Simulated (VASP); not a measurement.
# GaGe (Pm-3m) in VASP: a series of runs, part 2 of 2

VASP 6.6.1.

### 3 Single point, r2SCAN

This run uses another cell than the first one, of 24.68 Å³/atom.

POSCAR

```
GaGe
1.0
    3.6684400653      0.0000000000      0.0000000000
    0.0000000000      3.6684400653      0.0000000000
    0.0000000000      0.0000000000      3.6684400653
Ga Ge
1 1
Direct
    0.0000000000      0.0000000000      0.0000000000
    0.5000000000      0.5000000000      0.5000000000
```

INCAR.step1

```
PREC     = Accurate       # precision mode
ENCUT    = 520            # plane-wave cutoff, eV
ISMEAR   = 0              # smearing method
SIGMA    = 0.1            # smearing width, eV
LREAL    = F              # projectors in reciprocal space
LASPH    = T              # aspherical terms in the spheres
NELM     = 80             # most SCF steps
NBANDS   = 20             # bands
GGA      = PE             # functional
ALGO     = Normal         # electronic algorithm
EDIFF    = 1E-4           # SCF threshold, eV
LWAVE    = T              # write WAVECAR
LCHARG   = F              # write CHGCAR
```

INCAR.step2

```
PREC     = Accurate       # precision mode
ENCUT    = 520            # plane-wave cutoff, eV
EDIFF    = 1E-6           # SCF threshold, eV
ISMEAR   = 0              # smearing method
SIGMA    = 0.1            # smearing width, eV
LREAL    = F              # projectors in reciprocal space
LASPH    = T              # aspherical terms in the spheres
NELM     = 80             # most SCF steps
ALGO     = Normal         # electronic algorithm
ISIF     = 2              # what is computed and relaxed
LWAVE    = F              # write WAVECAR
LCHARG   = T              # write CHGCAR
METAGGA  = R2SCAN         # meta-GGA
LMIXTAU  = T            
LELF     = T              # ELF
LVHAR    = T            
NBANDS   = 20             # bands
ISTART   = 1
```

KPOINTS

```
Automatic mesh
0
Gamma
  6 6 6
```

Potentials or basis: VASP PAW PBE potentials, release 64 (Ga_d, Ge_d).

Run with:

```sh
$ cat potpaw_PBE.64/Ga_d/POTCAR potpaw_PBE.64/Ge_d/POTCAR > POTCAR
$ cp INCAR.step1 INCAR
$ mpirun -np 1 vasp_std > vasp.out
$ cp INCAR.step2 INCAR
$ mpirun -np 1 vasp_std > vasp.out
```

OUTCAR:

```text
PREC = Accurate
   ENCUT = 520
   EDIFF = 1E-6
   ISMEAR = 0
   LREAL = F
   LASPH = T
   NELM = 80
   ISIF = 2
   METAGGA = R2SCAN
   ISTART = 1

 ion  position               nearest neighbor table
   1  0.000  0.000  0.000-
   2  0.500  0.500  0.500-

  LATTYP: Found a simple cubic cell.
 ALAT       =     3.6684400653

  Lattice vectors:

 A1 = (   3.6684400653,   0.0000000000,   0.0000000000)
 A2 = (   0.0000000000,   3.6684400653,   0.0000000000)
 A3 = (   0.0000000000,   0.0000000000,   3.6684400653)

Analysis of symmetry for initial positions (statically):
=====================================================================
 Subroutine PRICEL returns:
 Original cell was already a primitive cell.

 Routine SETGRP: Setting up the symmetry group for a
 simple cubic supercell.

 Subroutine GETGRP returns: Found 48 space group operations
 (whereof 48 operations were pure point group operations)
[... 152 lines left out ...]
 Free energy of the ion-electron system (eV)
  ---------------------------------------------------
  ext. energy  EPLUGINS =         0.00000000
  ---------------------------------------------------
  free energy    TOTEN  =       -24.04804307 eV

  energy without entropy =      -24.03642316  energy(sigma->0) =      -24.04223311

 E-fermi :   3.7174     XC(G=0): -10.7873

 val. band max:        3.6556722836   @ k =   0.5000   0.1667   0.0000
 cond. band min:       3.7685805417   @ k =   0.3333   0.3333   0.1667
 fundamental gap:      0.1129082582
 Fermi energy:         3.7173691261

 k-point     1 :       0.0000    0.0000    0.0000
  band No.  band energies     occupation
      1     -21.7262      2.00000
      2     -21.7262      2.00000
      3     -21.7159      2.00000
      4     -21.7159      2.00000
      5     -21.7159      2.00000
      6     -11.6481      2.00000
[... 449 lines left out ...]
     19      22.2327      0.00000
     20      22.2327      0.00000

------------------------ aborting loop because EDIFF is reached ----------------------------------------

  FORCE on cell =-STRESS in cart. coord.  units (eV):
  Direction    XX          YY          ZZ          XY          YZ          ZX
  --------------------------------------------------------------------------------------
  -------------------------------------------------------------------------------------
  Total       -2.7836323     -2.7836323     -2.7836323     -0.0000000     -0.0000000      0.0000000
  in kB      -90.3396013    -90.3396013    -90.3396013     -0.0000000     -0.0000000      0.0000000
  external PRESSURE =     -90.3396013 kB  Pullay stress =       0.0000000 kB

 VOLUME and BASIS-vectors are now :
 -----------------------------------------------------------------------------
  energy-cutoff  :      520.00
  volume of cell :       49.37
      direct lattice vectors                 reciprocal lattice vectors
     3.668440065  0.000000000  0.000000000     0.272595431  0.000000000  0.000000000
     0.000000000  3.668440065  0.000000000     0.000000000  0.272595431  0.000000000
     0.000000000  0.000000000  3.668440065     0.000000000  0.000000000  0.272595431

 POSITION                                       TOTAL-FORCE (eV/Angst)
 -----------------------------------------------------------------------------------
      0.00000      0.00000      0.00000         0.000000      0.000000      0.000000
      1.83422      1.83422      1.83422         0.000000      0.000000      0.000000
 -----------------------------------------------------------------------------------
    total drift:                                0.000000      0.000000      0.000000

  FREE ENERGIE OF THE ION-ELECTRON SYSTEM (eV)
  ---------------------------------------------------
  free  energy   TOTEN  =       -24.0480430659 eV

  energy  without entropy=      -24.0364231560  energy(sigma->0) =      -24.04223311
```

Run time: 29 s. Hardware: 1 thread of Intel Xeon 6975P-C (Granite Rapids), shared host; peak memory 0.17 GiB.

Results:

```yaml
Free_energy: -24.0480 eV
Pressure: -9.0 GPa
Band_gap_on_the_k_mesh: zero (an odd number of electrons rules out a gap without spin polarisation)
```

Levels at points of the mesh, in eV from the Fermi level:
```csv
k point,band 10,band 11,band 12,band 13,band 14,band 15,band 16,band 17
"(0.00, 0.00, 0.00)",-15.32,-10.97,-2.20,0.40,0.40,0.40,5.45,5.45
"(0.50, 0.00, 0.00)",-15.32,-8.95,-7.11,2.51,2.51,2.87,2.93,4.28
"(0.50, 0.50, 0.00)",-15.30,-7.47,-4.75,-3.57,-3.57,3.43,5.78,6.84
"(0.50, 0.50, 0.50)",-15.30,-6.47,-3.17,-1.07,-1.07,-1.07,0.13,0.13
```

Caveat: the cell stands under tension; the PAW data sets were made with another functional, which shifts forces and pressure a little; an odd number of electrons without spin polarisation forces a metal; a magnetic or distorted state may lie lower.

### 4 Relaxation of cell and atoms, r2SCAN

This run uses another cell than the first one, of 24.68 Å³/atom.

POSCAR is that of step 3.

INCAR.step1

```
SYSTEM = GaGe
PREC = Accurate ; ENCUT = 600
ISMEAR = 0 ; SIGMA = 0.1
LREAL = .FALSE. ; LASPH = .TRUE.
NELM = 100 ; GGA = PE
ALGO = Normal ; EDIFF = 1E-4
LWAVE = .TRUE. ; LCHARG = .FALSE.
```

INCAR.step2

```
SYSTEM = GaGe
PREC = Accurate ; ENCUT = 600
EDIFF = 1E-7 ; ISMEAR = 0
SIGMA = 0.1 ; LREAL = .FALSE.
LASPH = .TRUE. ; NELM = 100
ALGO = Normal ; ISIF = 3
LWAVE = .FALSE. ; LCHARG = .FALSE.
METAGGA = R2SCAN ; LMIXTAU = .TRUE.
IBRION = 2 ; NSW = 90
EDIFFG = -0.04 ; ISTART = 1
```

KPOINTS

```
Automatic mesh
0
G
  6 6 6
  0 0 0
```

Potentials or basis: VASP PAW PBE potentials, release 64 (Ga_d, Ge_d).

Run with:

```sh
$ cat potpaw_PBE.64/Ga_d/POTCAR potpaw_PBE.64/Ge_d/POTCAR > POTCAR
$ cp INCAR.step1 INCAR
$ mpirun -np 1 vasp_std > vasp.out
$ cp INCAR.step2 INCAR
$ mpirun -np 1 vasp_std > vasp.out
```

OUTCAR:

```text
SYSTEM = GaGe
   PREC = Accurate
   ENCUT = 600
   EDIFF = 1E-7
   ISMEAR = 0
   LREAL = .FALSE.
   LASPH = .TRUE.
   NELM = 100
   ISIF = 3
   METAGGA = R2SCAN
   IBRION = 2
   NSW = 90
   EDIFFG = -0.04
   ISTART = 1

 ion  position               nearest neighbor table
   1  0.000  0.000  0.000-
   2  0.500  0.500  0.500-

  LATTYP: Found a simple cubic cell.
 ALAT       =     3.6684400653

  Lattice vectors:

 A1 = (   3.6684400653,   0.0000000000,   0.0000000000)
 A2 = (   0.0000000000,   3.6684400653,   0.0000000000)
 A3 = (   0.0000000000,   0.0000000000,   3.6684400653)

Analysis of symmetry for initial positions (statically):
=====================================================================
 Subroutine PRICEL returns:
 Original cell was already a primitive cell.

 Routine SETGRP: Setting up the symmetry group for a
 simple cubic supercell.

 Subroutine GETGRP returns: Found 48 space group operations
 (whereof 48 operations were pure point group operations)
 out of a pool of 48 trial point group operations.

The static configuration has the point symmetry O_h .

Analysis of symmetry for dynamics (positions and initial velocities):
=====================================================================
 Subroutine PRICEL returns:
 Original cell was already a primitive cell.

 Routine SETGRP: Setting up the symmetry group for a
 simple cubic supercell.

 Subroutine GETGRP returns: Found 48 space group operations
 (whereof 48 operations were pure point group operations)
 out of a pool of 48 trial point group operations.

The dynamic configuration has the point symmetry O_h .

 Subroutine INISYM returns: Found 48 space group operations
 (whereof 48 operations are pure point group operations),
 and found     1 'primitive' translations

----------------------------------------------------------------------------------------

                                     Primitive cell

  volume of cell :      49.3679

  direct lattice vectors                    reciprocal lattice vectors
     3.668440065  0.000000000  0.000000000     0.272595431  0.000000000  0.000000000
     0.000000000  3.668440065  0.000000000     0.000000000  0.272595431  0.000000000
     0.000000000  0.000000000  3.668440065     0.000000000  0.000000000  0.272595431

  length of vectors
     3.668440065  3.668440065  3.668440065     0.272595431  0.272595431  0.272595431

  position of ions in fractional coordinates (direct lattice)
     0.000000000  0.000000000  0.000000000
     0.500000000  0.500000000  0.500000000

  ion indices of the primitive-cell ions
   primitive index   ion index
                 1           1
                 2           2

----------------------------------------------------------------------------------------

 KPOINTS: Automatic mesh

Automatic generation of k-mesh.
 Grid dimensions read from file:
 generate k-points for:    6    6    6

 Generating k-lattice:

  Cartesian coordinates                     Fractional coordinates (reciprocal lattice)
     0.045432572  0.000000000  0.000000000     0.166666667  0.000000000  0.000000000
     0.000000000  0.045432572  0.000000000     0.000000000  0.166666667  0.000000000
     0.000000000  0.000000000  0.045432572     0.000000000  0.000000000  0.166666667

  Length of vectors
     0.045432572  0.045432572  0.045432572

  Shift w.r.t. Gamma in fractional coordinates (k-lattice)
     0.000000000  0.000000000  0.000000000

 Subroutine IBZKPT returns following result:
 ===========================================

 Found     20 irreducible k-points:

 Following reciprocal coordinates:
            Coordinates               Weight
  0.000000  0.000000  0.000000      1.000000
  0.166667  0.000000  0.000000      6.000000
  0.333333  0.000000  0.000000      6.000000
  0.500000  0.000000  0.000000      3.000000
  0.166667  0.166667  0.000000     12.000000
  0.333333  0.166667  0.000000     24.000000
[... 12 lines left out ...]
  0.500000  0.500000  0.333333      6.000000
  0.500000  0.500000  0.500000      1.000000
   k-points           NKPTS =     20   k-points in BZ     NKDIM =     20   number of bands    NBANDS=     17
   number of dos      NEDOS =    301   number of ions     NIONS =      2
   total plane-waves  NPLWV =  27000
   dimension x,y,z NGX =    30 NGY =   30 NGZ =   30
   dimension x,y,z NGXF=    60 NGYF=   60 NGZF=   60
   ions per type =               1   1
   NGX,Y,Z   is equivalent  to a cutoff of  13.60, 13.60, 13.60 a.u.
   NGXF,Y,Z  is equivalent  to a cutoff of  27.19, 27.19, 27.19 a.u.
 SYSTEM =  GaGe
   PREC   = accura    normal or accurate (medium, high low for compatibility)
   ISTART =      1    job   : 0-new  1-cont  2-samecut
   ICHARG =      0    charge: 1-file 2-atom 10-const
   ISPIN  =      1    spin polarized calculation?
   LNONCOLLINEAR =      F non collinear calculations
   LSORBIT =      F    spin-orbit coupling
   LASPH  =      T    aspherical Exc in radial PAW
   ENCUT  =  600.0 eV  44.10 Ry    6.64 a.u.   7.33  7.33  7.33*2*pi/ulx,y,z
   NELM   =    100;   NELMIN=  2; NELMDL=  0     # of ELM steps
   EDIFF  = 0.1E-06   stopping-criterion for ELM
   LREAL  =      F    real-space projection
   EDIFFG = -.4E-01   stopping-criterion for IOM
   NSW    =     90    number of steps for IOM
   IBRION =      2    ionic relax: 0-MD 1-quasi-New 2-CG
   NFREE  =      1    steps in history (QN), initial steepest desc. (CG)
   ISIF   =      3    stress and relaxation
   ISYM   =      2    0-nonsym 1-usesym 2-fastsym
   POTIM  = 0.5000    time-step for ionic-motion
   TEBEG  =    0.0;   TEEND  =   0.0 temperature during run
   PSTRESS=    0.0 pullay stress
   NELECT =      27.0000    total number of electrons
   NUPDOWN=      -1.0000    fix difference up-down
   EMIN   =  10.00;   EMAX   =-10.00  energy-range for DOS
   EFERMI =   0.00;   METHOD = LEGACY
   ISMEAR =     0;   SIGMA  =   0.10  broadening in eV -4-tet -1-fermi 0-gaus
   EFERMI_NEDOS =   21; number of points for ismear=-14 and -15
   IALGO  =     38    algorithm
   IMIX   =      4    mixing-type and parameters
     AMIX     =   0.40;   BMIX     =  1.00
     AMIX_MAG =   1.60;   BMIX_MAG =  1.00
  volume/ion in A,a.u.               =      24.68       166.58
  Fermi-wavevector in a.u.,A,eV,Ry     =   1.338797  2.529959 24.386767  1.792377
  Thomas-Fermi vector in A             =   2.467239
   LORBIT       =      0    0 simple, 1 ext, 2 COOP (PROOUT), +10 PAW based schemes
   METAGGA = R2SCAN    functional components
   LHFCALC =     F    Hartree Fock is set to
   AEXX    =    0.0000 exact exchange contribution
   IVDW    =     0    specifies the selected vdW correction
   LEPSILON=     F    determine dielectric tensor
   LRPA    =     F    only Hartree local field effects (RPA)
 conjugate gradient relaxation of ions
 non-spin polarized calculation
 Gauss-broadening in eV      SIGMA  =   0.10
  energy-cutoff  :      600.00
  volume of cell :       49.37
 maximum number of plane-waves:      1664
 NGX is ok and might be reduce to    30

--------------------------------------- Ionic step        1  -------------------------------------------

 number of electron      27.0000002 magnetization

 Free energy of the ion-electron system (eV)
  ---------------------------------------------------
  ext. energy  EPLUGINS =         0.00000000
  ---------------------------------------------------
  free energy    TOTEN  =       -24.04927418 eV

  energy without entropy =      -24.03769369  energy(sigma->0) =      -24.04348394

 E-fermi :   3.7177     XC(G=0): -10.7871

 val. band max:        3.6560189874   @ k =   0.5000   0.1667   0.0000
 cond. band min:       3.7687396449   @ k =   0.3333   0.3333   0.1667
 fundamental gap:      0.1127206575
 Fermi energy:         3.7177254825

 k-point     1 :       0.0000    0.0000    0.0000
  band No.  band energies     occupation
      1     -21.7253      2.00000
      2     -21.7253      2.00000
      3     -21.7151      2.00000
      4     -21.7151      2.00000
      5     -21.7151      2.00000
      6     -11.6496      2.00000
[... 9 lines left out ...]
     16       9.1693      0.00000
     17       9.1693      0.00000
[... 447 lines left out ...]
  energy  without entropy=      -24.4874524732  energy(sigma->0) =      -24.49084893

--------------------------------------- Ionic step        3  -------------------------------------------

 number of electron      26.9999993 magnetization

 Free energy of the ion-electron system (eV)
  ---------------------------------------------------
  ext. energy  EPLUGINS =         0.00000000
  ---------------------------------------------------
  free energy    TOTEN  =       -24.54841994 eV

  energy without entropy =      -24.54147286  energy(sigma->0) =      -24.54494640

 E-fermi :   6.4928     XC(G=0): -12.4848

 val. band max:        6.4737450828   @ k =   0.3333   0.3333   0.0000
 cond. band min:       6.5241674424   @ k =   0.5000   0.1667   0.0000
 fundamental gap:      0.0504223596
 Fermi energy:         6.4928312955

 k-point     1 :       0.0000    0.0000    0.0000
  band No.  band energies     occupation
      1     -19.0465      2.00000
      2     -19.0465      2.00000
      3     -19.0142      2.00000
      4     -19.0142      2.00000
      5     -19.0142      2.00000
      6      -9.2162      2.00000
[... 9 lines left out ...]
     16      11.7129      0.00000
     17      11.7129      0.00000
[... 407 lines left out ...]
  FREE ENERGIE OF THE ION-ELECTRON SYSTEM (eV)
  ---------------------------------------------------
  free  energy   TOTEN  =       -24.5484199372 eV

  energy  without entropy=      -24.5414728597  energy(sigma->0) =      -24.54494640

 reached required accuracy - stopping structural energy minimisation
```

Wall time 99 s (1 thread of Intel Xeon 6975P-C (Granite Rapids), shared host); peak memory 0.19 GiB.

What came out:

- Free energy: -24.5484 eV
- Relaxed volume: 18.37 Å³/atom
- Relaxed cell: a = 3.324 Å, b = 3.324 Å, c = 3.324 Å, α = 90.00°, β = 90.00°, γ = 90.00°
- Space group after relaxing (to 0.1 Å): Pm-3m (No. 221)
- Energy gained by relaxing: 249.6 meV/atom
- Ionic steps: 3
- Pressure after relaxing: 0.0 GPa

Step by step:
```csv
step,energy change (eV),largest force (eV/Å),pressure (GPa),volume (Å³)
1,0.0000,0.0000,-9.10,49.37
2,-0.4450,0.0000,-4.85,40.01
3,-0.4991,0.0000,0.02,36.74
```

Final structure:
```
Ga Ge
1.0
     3.32443    0.00000    0.00000
     0.00000    3.32443    0.00000
     0.00000    0.00000    3.32443
Ga Ge
1 1
Direct
  0.00000 0.00000 0.00000
  0.50000 0.50000 0.50000
```

Caveat: the volume moved by over 15 % at a fixed basis, so the end points are rough; the highest band is partly filled, so the run has too few bands; the PAW data sets were made with another functional, which shifts forces and pressure a little.

### 5 Single point, r2SCAN

POSCAR

```
GaGe
1.0
    3.3287384843      0.0000000000      0.0000000000
    0.0000000000      3.3287384843      0.0000000000
    0.0000000000      0.0000000000      3.3287384843
Ga Ge
1 1
Direct
    0.0000000000      0.0000000000      0.0000000000
    0.5000000000      0.5000000000      0.5000000000
```

INCAR.step1

```
PREC = Accurate
ENCUT = 520
ISMEAR = 0
SIGMA = 0.1
LREAL = F
LASPH = T
NELM = 80
NBANDS = 20
GGA = PE
ALGO = Normal
EDIFF = 1E-4
LWAVE = T
LCHARG = F
```

INCAR.step2

```
PREC = Accurate
ENCUT = 520
EDIFF = 1E-7
ISMEAR = 0
SIGMA = 0.1
LREAL = F
LASPH = T
NELM = 80
ALGO = Normal
ISIF = 2
LWAVE = F
LCHARG = T
METAGGA = R2SCAN
LMIXTAU = T
LELF = T
LVHAR = T
NBANDS = 20
ISTART = 1
```

KPOINTS

```
Automatic mesh
0
Gamma
  16 16 16
```

Run with:

```sh
$ cat potpaw_PBE.64/Ga_d/POTCAR potpaw_PBE.64/Ge_d/POTCAR > POTCAR
$ cp INCAR.step1 INCAR
$ mpirun -np 1 vasp_std > vasp.out
$ cp INCAR.step2 INCAR
$ mpirun -np 1 vasp_std > vasp.out
```

Wall time 2.9 min (1 thread of Intel Xeon 6975P-C (Granite Rapids), shared host); peak memory 0.25 GiB.

The run converged. Its results:

```
Free energy            : -24.5731 eV
Pressure               : 0.0 GPa
Band gap on the k mesh : zero (an odd number of electrons rules out a gap without spin polarisation)
```

Levels at points of the mesh, in eV from the Fermi level:
| k point | band 12 | band 13 | band 14 | band 15 | band 16 | band 17 |
| --- | --- | --- | --- | --- | --- | --- |
| (0.00, 0.00, 0.00) | -0.13 | 0.38 | 0.38 | 0.38 | 5.37 | 5.37 |
| (0.50, 0.00, 0.00) | -8.62 | 3.35 | 3.35 | 4.52 | 4.91 | 5.11 |
| (0.50, 0.50, 0.00) | -5.02 | -5.02 | -4.96 | 4.75 | 7.38 | 8.57 |
| (0.50, 0.50, 0.50) | -2.30 | -1.67 | -1.67 | -1.67 | -0.52 | -0.52 |

Caveat: the PAW data sets were made with another functional, which shifts forces and pressure a little; an odd number of electrons without spin polarisation forces a metal; a magnetic or distorted state may lie lower.

### 6 Summary

```tsv
task	cell	k mesh	cutoff (eV)	gap on the mesh (eV)	pressure (GPa)
single point	a = 3.329 Å, 2 atoms	6 × 6 × 6	520	none	-0.5
single point	a = 3.668 Å, 2 atoms	6 × 6 × 6	520	none	-9.0
relaxation of cell and atoms	relaxed from a = 3.668 Å, 2 atoms	6 × 6 × 6	600	-	0.0
single point	a = 3.329 Å, 2 atoms	16 × 16 × 16	520	none	0.0
```

Alike in all rows: level r2SCAN; potentials or basis VASP PAW PBE potentials, release 64 (Ga_d, Ge_d); no spin polarisation; smearing gaussian 0.1 eV.

Caveats: the PAW data sets were made with another functional, which shifts forces and pressure a little; an odd number of electrons without spin polarisation forces a metal (at least some runs); a magnetic or distorted state may lie lower (at least some runs); the cell stands under tension (at least some runs); the volume moved by over 15 % at a fixed basis, so the end points are rough (at least some runs); the highest band is partly filled, so the run has too few bands (at least some runs).

Absolute energies hang on the potentials; compare differences alone.

The gap in the log of VASP goes by the Fermi energy; the results here count the filled bands.